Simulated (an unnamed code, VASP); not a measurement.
## YGaF: VASP beside the unnamed code

```
Y F Ga
1.0
     4.09966    0.00000    0.00000
    -2.04983    3.55041    0.00000
    -2.04983    1.18347    6.79858
Y F Ga
2 2 2
Direct
  0.24120 0.75880 0.72360
  0.75880 0.24120 0.27640
  0.37200 0.62800 0.11600
  0.62800 0.37200 0.88400
  0.11700 0.88300 0.35100
  0.88300 0.11700 0.64900
```

Alike in both runs: task single point; functional r2SCAN; k mesh 9 × 9 × 9; no spin polarisation.

|  | VASP | unnamed code |
| --- | --- | --- |
| version | VASP 6.6.1 | unnamed code |
| potentials or method | VASP PAW PBE potentials, release 64 (Y_sv, F, Ga_d) | PAW plane waves |
| plane-wave cutoff (eV) | 520 | 500 |
| occupations | fermi-dirac, width 0.1 eV | fermi-dirac |
| valence electrons in the cell | 62 | 62 |

The unnamed code gave:

- rms of the force components (eV/Å): 2.601

Estimate VASP's values.

rms of the force components (eV/Å): 2.606.

VASP's potentials were made for PBE, not for r2SCAN. Atom by atom the forces differ by 0.006 eV/Å (rms over components).
